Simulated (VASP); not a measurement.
# ScSi2O3 (P6_3/mmc) in VASP: notebook

Runs on ScSi2O3. Level: PBE. Tasks: single point.

Everything below comes from runs of VASP 6.6.1. Logs are shortened: lines on timing, memory, paths and dates and some standing lists are left out, and cuts for length are marked.

## Step 1: The cell of the first run

The structure is hexagonal, space group P6_3/mmc (No. 194). Conventional cell: a = 4.682 Å, b = 4.682 Å, c = 7.806 Å, α = 90.00°, β = 90.00°, γ = 120.00°. Within 3.2 Å of Sc (site symmetry -3m) lie 6 O at 2.40 Å and 6 Si at 2.75 Å. Si (site symmetry 3m) has 3 Sc at 2.75 Å and 9 O at 2.75 to 2.78 Å and 4 Si at 2.89 Å within 3.6 Å. Within 3.0 Å of O (site symmetry mm2) lie 4 O at 2.27 to 2.42 Å and 2 Sc at 2.40 Å and 6 Si at 2.75 to 2.78 Å.

The cell was built from a structure type or drawn by symmetry, and may not be a known phase.

## Step 2: Single point, PBE, collinear spin, ferromagnetic start

The input, INCAR:

```
SYSTEM = ScSi2O3
PREC = Accurate
ENCUT = 520
EDIFF = 1E-6
ISMEAR = 0
SIGMA = 0.1
LREAL = .FALSE.
LASPH = .TRUE.
NELM = 150
ALGO = Normal
ISIF = 2
LWAVE = .FALSE.
LCHARG = .FALSE.
ISPIN = 2
MAGMOM = 0 0 0 0 0 0 1 1 1 1 1 1
LORBIT = 11
LMAXMIX = 4
GGA = PE
NBANDS = 53
```

The input, KPOINTS:

```
Automatic mesh
0
G
  6 6 2
  0 0 0
```

The input, POSCAR:

```
ScSi2O3
1.0
    4.6821597000      0.0000000000      0.0000000000
   -2.3410798500      4.0548692500      0.0000000000
    0.0000000000      0.0000000000      7.8055856700
Sc Si O
2 4 6
Direct
    0.0000000000      0.0000000000      0.0000000000
    0.0000000000      0.0000000000      0.5000000000
    0.6666666700      0.3333333300      0.9351183800
    0.3333333300      0.6666666700      0.0648816200
    0.3333333300      0.6666666700      0.4351183800
    0.6666666700      0.3333333300      0.5648816200
    0.1719573000      0.3439146000      0.7500000000
    0.6560854000      0.8280427000      0.7500000000
    0.1719573000      0.8280427000      0.7500000000
    0.8280427000      0.6560854000      0.2500000000
    0.3439146000      0.1719573000      0.2500000000
    0.8280427000      0.1719573000      0.2500000000
```

Potentials or basis: VASP PAW PBE potentials, release 64 (Sc_sv, Si, O).

Launch:

```
> cat potpaw_PBE.64/Sc_sv/POTCAR potpaw_PBE.64/Si/POTCAR potpaw_PBE.64/O/POTCAR > POTCAR
> mpirun -np 1 vasp_std > vasp.out
```

OUTCAR:

```text
SYSTEM = ScSi2O3
   PREC = Accurate
   ENCUT = 520
   EDIFF = 1E-6
   ISMEAR = 0
   LREAL = .FALSE.
   LASPH = .TRUE.
   NELM = 150
   ISIF = 2
   ISPIN = 2
   LORBIT = 11
   GGA = PE

 ion  position               nearest neighbor table
   1  0.000  0.000  0.000-   8 2.40  11 2.40   9 2.40  12 2.40   7 2.40  10 2.40   3 2.75   4 2.75
                             3 2.75   4 2.75   3 2.75   4 2.75
   2  0.000  0.000  0.500-   8 2.40  11 2.40   9 2.40  12 2.40   7 2.40  10 2.40   5 2.75   6 2.75
                             6 2.75   5 2.75   6 2.75   5 2.75
   3  0.667  0.333  0.935-   1 2.75   1 2.75   1 2.75   4 2.89   4 2.89   4 2.89   6 2.89
   4  0.333  0.667  0.065-   1 2.75   1 2.75   1 2.75   3 2.89   3 2.89   3 2.89   5 2.89
   5  0.333  0.667  0.435-   2 2.75   2 2.75   2 2.75   6 2.89   6 2.89   6 2.89   4 2.89
   6  0.667  0.333  0.565-   2 2.75   2 2.75   2 2.75   5 2.89   5 2.89   5 2.89   3 2.89
   7  0.172  0.344  0.750-   1 2.40   2 2.40
   8  0.656  0.828  0.750-   1 2.40   2 2.40
   9  0.172  0.828  0.750-   1 2.40   2 2.40
  10  0.828  0.656  0.250-   1 2.40   2 2.40
  11  0.344  0.172  0.250-   1 2.40   2 2.40
  12  0.828  0.172  0.250-   1 2.40   2 2.40

  LATTYP: Found a hexagonal cell.
 ALAT       =     4.6821597000
 C/A-ratio  =     1.6670908662

  Lattice vectors:

 A1 = (   4.6821597000,   0.0000000000,   0.0000000000)
 A2 = (  -2.3410798500,   4.0548692500,   0.0000000000)
 A3 = (   0.0000000000,   0.0000000000,   7.8055856700)

Analysis of symmetry for initial positions (statically):
=====================================================================
 Subroutine PRICEL returns:
 Original cell was already a primitive cell.

 Routine SETGRP: Setting up the symmetry group for a
 hexagonal supercell.

 Subroutine GETGRP returns: Found 24 space group operations
 (whereof 12 operations were pure point group operations)
 out of a pool of 24 trial point group operations.

The static configuration has the point symmetry D_3d.
 The point group associated with its full space group is D_6h.

Analysis of symmetry for dynamics (positions and initial velocities):
=====================================================================
 Subroutine PRICEL returns:
 Original cell was already a primitive cell.

 Routine SETGRP: Setting up the symmetry group for a
 hexagonal supercell.

 Subroutine GETGRP returns: Found 24 space group operations
 (whereof 12 operations were pure point group operations)
 out of a pool of 24 trial point group operations.

The dynamic configuration has the point symmetry D_3d.
[... 183 lines left out ...]
  band No.  band energies     occupation
      1     -43.2273      1.00000
      2     -43.2244      1.00000
      3     -21.9813      1.00000
      4     -21.9813      1.00000
      5     -21.9671      1.00000
      6     -21.9671      1.00000
[... 717 lines left out ...]
     48       9.8840      0.00000
     49      10.1258      0.00000
 Fermi energy:         5.6955278561

 spin component 2

 k-point     1 :       0.0000    0.0000    0.0000
  band No.  band energies     occupation
      1     -43.2595      1.00000
      2     -43.2567      1.00000
      3     -22.0136      1.00000
      4     -22.0136      1.00000
      5     -22.0010      1.00000
      6     -22.0010      1.00000
[... 717 lines left out ...]
     48      10.0087      0.00000
     49      10.2060      0.00000
 [bands above 49 left out]

------------------------ aborting loop because EDIFF is reached ----------------------------------------

  FORCE on cell =-STRESS in cart. coord.  units (eV):
  Direction    XX          YY          ZZ          XY          YZ          ZX
  --------------------------------------------------------------------------------------
  -------------------------------------------------------------------------------------
  Total        5.4500610      5.4500610    -24.7410559      0.0000000     -0.0000000      0.0000000
  in kB       58.9227999     58.9228001   -267.4854976      0.0000000     -0.0000000      0.0000000
  external PRESSURE =     -49.8799659 kB  Pullay stress =       0.0000000 kB

 VOLUME and BASIS-vectors are now :
 -----------------------------------------------------------------------------
  energy-cutoff  :      520.00
  volume of cell :      148.19
      direct lattice vectors                 reciprocal lattice vectors
     4.682159700  0.000000000  0.000000000     0.213576654  0.123308538  0.000000000
    -2.341079850  4.054869250  0.000000000     0.000000000  0.246617076  0.000000000
     0.000000000  0.000000000  7.805585670     0.000000000  0.000000000  0.128113385

 POSITION                                       TOTAL-FORCE (eV/Angst)
 -----------------------------------------------------------------------------------
      0.00000      0.00000      0.00000         0.000000      0.000000      0.000000
      0.00000      0.00000      3.90279         0.000000      0.000000      0.000000
      2.34108      1.35162      7.29915         0.000000      0.000000     -0.123321
     -0.00000      2.70325      0.50644         0.000000      0.000000      0.123321
     -0.00000      2.70325      3.39635         0.000000      0.000000     -0.123321
      2.34108      1.35162      4.40923         0.000000      0.000000      0.123321
      0.00000      1.39453      5.85419         0.000000     -0.838609      0.000000
      1.13338      3.35760      5.85419         0.726256      0.419304     -0.000000
     -1.13338      3.35760      5.85419        -0.726256      0.419304     -0.000000
      2.34108      2.66034      1.95140         0.000000      0.838609     -0.000000
      1.20770      0.69726      1.95140        -0.726256     -0.419304      0.000000
      3.47446      0.69726      1.95140         0.726256     -0.419304      0.000000
 -----------------------------------------------------------------------------------
    total drift:                                0.000000      0.000000      0.000000

  FREE ENERGIE OF THE ION-ELECTRON SYSTEM (eV)
  ---------------------------------------------------
  free  energy   TOTEN  =       -64.8887271349 eV

  energy  without entropy=      -64.8546205703  energy(sigma->0) =      -64.87167385

 total charge

# of ion       s       p       d       tot
------------------------------------------
    1        2.186   6.158   1.098   9.442
    2        2.186   6.158   1.098   9.442
    3        0.908   0.575   0.000   1.483
    4        0.908   0.575   0.000   1.483
    5        0.908   0.575   0.000   1.483
    6        0.908   0.575   0.000   1.483
    7        1.613   3.174   0.000   4.787
    8        1.613   3.174   0.000   4.787
    9        1.613   3.174   0.000   4.787
   10        1.613   3.174   0.000   4.787
   11        1.613   3.174   0.000   4.787
   12        1.613   3.174   0.000   4.787
--------------------------------------------------
tot         17.681  33.658   2.196  53.536

 magnetization (x)

# of ion       s       p       d       tot
------------------------------------------
    1       -0.005  -0.006  -0.034  -0.045
    2       -0.005  -0.006  -0.034  -0.045
    3        0.002  -0.002   0.000  -0.000
    4        0.002  -0.002   0.000  -0.000
    5        0.002  -0.002   0.000  -0.000
    6        0.002  -0.002   0.000  -0.000
    7        0.008   0.510   0.000   0.518
    8        0.008   0.510   0.000   0.518
    9        0.008   0.510   0.000   0.518
   10        0.008   0.510   0.000   0.518
   11        0.008   0.510   0.000   0.518
   12        0.008   0.510   0.000   0.518
--------------------------------------------------
tot          0.044   3.040  -0.067   3.016
```

stdout:

```text
POSCAR found type information on POSCAR ScSiO
 POSCAR found :  3 types and      12 ions
 scaLAPACK will be used
 LDA part: xc-table for (Slater+PW92), standard interpolation
 POSCAR, INCAR and KPOINTS ok, starting setup
 FFT: planning ... GRIDC
 FFT: planning ... GRID_SOFT
 FFT: planning ... GRID
 WAVECAR not read
 entering main loop
```

It took 6.3 min on 1 thread of Intel Xeon Platinum 8488C (Sapphire Rapids), shared host; peak memory 0.41 GiB.

Results:

```yaml
Free_energy: -64.8887 eV
Pressure: -5.0 GPa
Largest_force: 0.839 eV/Å
Net_moment: 3.36 μB per cell
Site_moments: Sc -0.04; Si -0.00; O +0.52 μB
Valence_electrons_inside_the_program's_atomic_spheres: Sc 9.44; Si 1.48; O 4.79
```

Forces on the atoms (eV/Å):
```
Sc   0.000  0.000  0.000
Sc   0.000  0.000  0.000
Si   0.000  0.000 -0.123
Si   0.000  0.000  0.123
Si   0.000  0.000 -0.123
Si   0.000  0.000  0.123
O    0.000 -0.839  0.000
O    0.726  0.419  0.000
O   -0.726  0.419  0.000
O    0.000  0.839  0.000
O   -0.726 -0.419  0.000
O    0.726 -0.419  0.000
```

Stress tensor (GPa, compression positive):
```
  5.89   0.00   0.00
  0.00   5.89   0.00
  0.00   0.00 -26.75
```

Caveat: the k points lie up to 0.40 Å⁻¹ apart.

## Step 3: Single point, PBE, collinear spin, ferromagnetic start

This run uses another cell than the first one, of 12.71 Å³/atom.

The input, INCAR:

```
SYSTEM = ScSi2O3
PREC = Accurate ; ENCUT = 520
EDIFF = 1E-7 ; ISMEAR = 0
SIGMA = 0.1 ; LREAL = .False.
LASPH = .True. ; NELM = 150
ALGO = Normal ; ISIF = 2
LWAVE = .False. ; LCHARG = .False.
ISPIN = 2 ; MAGMOM = 0 0 0 0 0 0 1 1 1 1 1 1
LORBIT = 11 ; LMAXMIX = 4
GGA = PE ; NBANDS = 53
```

The input, KPOINTS:

```
Automatic mesh
0
Gamma
  6 6 2
  0 0 0
```

The input, POSCAR:

```
ScSi2O3
1.0
    5.0913810761      0.0000000000      0.0000000000
   -2.5456905381      4.4092653523      0.0000000000
    0.0000000000      0.0000000000      6.7954150273
Sc Si O
2 4 6
Direct
    0.0000000000      0.0000000000      0.0000000000
    0.0000000000      0.0000000000      0.5000000000
    0.6666666667      0.3333333333      1.0782018352
    0.3333333333      0.6666666667     -0.0782018352
    0.3333333333      0.6666666667      0.5782018352
    0.6666666667      0.3333333333      0.4217981648
    0.1741915886      0.3483831773      0.7500000000
    0.6516168227      0.8258084114      0.7500000000
    0.1741915886      0.8258084114      0.7500000000
    0.8258084114      0.6516168227      0.2500000000
    0.3483831773      0.1741915886      0.2500000000
    0.8258084114      0.1741915886      0.2500000000
```

Potentials or basis: VASP PAW PBE potentials, release 64 (Sc_sv, Si, O).

Launch:

```
> cat potpaw_PBE.64/Sc_sv/POTCAR potpaw_PBE.64/Si/POTCAR potpaw_PBE.64/O/POTCAR > POTCAR
> mpirun -np 1 vasp_std > vasp.out
```

Wall time 6.1 min (1 thread of Intel Xeon Platinum 8488C (Sapphire Rapids), shared host); peak memory 0.44 GiB.

Results (log left out):

```
Free energy                                           : -83.6555 eV
Pressure                                              : 0.5 GPa
Largest force                                         : 0.064 eV/Å
Band gap on the k mesh                                : zero (filled and empty bands overlap)
Net moment                                            : 0.00 μB per cell
Valence electrons inside the program's atomic spheres : Sc 9.26; Si 1.53; O 5.10
```

Forces in eV/Å, atoms in the order of the input:
```
Sc   0.000  0.000  0.000
Sc   0.000  0.000  0.000
Si   0.000  0.000 -0.064
Si   0.000  0.000  0.064
Si   0.000  0.000 -0.064
Si   0.000  0.000  0.064
O    0.000 -0.030  0.000
O    0.026  0.015  0.000
O   -0.026  0.015  0.000
O    0.000  0.030  0.000
O   -0.026 -0.015  0.000
O    0.026 -0.015  0.000
```

Stress tensor (GPa, compression positive):
```
0.61 0.00 0.00
0.00 0.61 0.00
0.00 0.00 0.30
```

Levels at points of the mesh, in eV from the Fermi level:
Spin up:
| k point | band 35 | band 36 | band 37 | band 38 | band 39 | band 40 |
| --- | --- | --- | --- | --- | --- | --- |
| (0.00, 0.00, 0.00) | -2.00 | -0.93 | -0.62 | -0.62 | 0.16 | 0.16 |
| (0.50, 0.00, 0.00) | -2.29 | -1.80 | -0.21 | 0.73 | 0.81 | 1.06 |
| (0.00, 0.00, 0.50) | -1.54 | -1.54 | -0.26 | -0.26 | -0.26 | -0.26 |
| (0.50, 0.00, 0.50) | -1.75 | -1.75 | 0.28 | 0.28 | 0.56 | 0.56 |
Spin down:
```tsv
k point	band 34	band 35	band 36	band 37	band 38	band 39	band 40	band 41
(0.00, 0.00, 0.00)	-2.01	-2.00	-0.93	-0.62	-0.62	0.16	0.16	1.31
(0.50, 0.00, 0.00)	-3.06	-2.29	-1.80	-0.21	0.73	0.81	1.06	1.15
(0.00, 0.00, 0.50)	-2.59	-1.54	-1.54	-0.26	-0.26	-0.26	-0.26	1.83
(0.50, 0.00, 0.50)	-3.10	-1.75	-1.75	0.28	0.28	0.56	0.56	1.52
```

Caveat: the k points lie up to 0.46 Å⁻¹ apart, too coarse for converged energies and pressures of a metal.
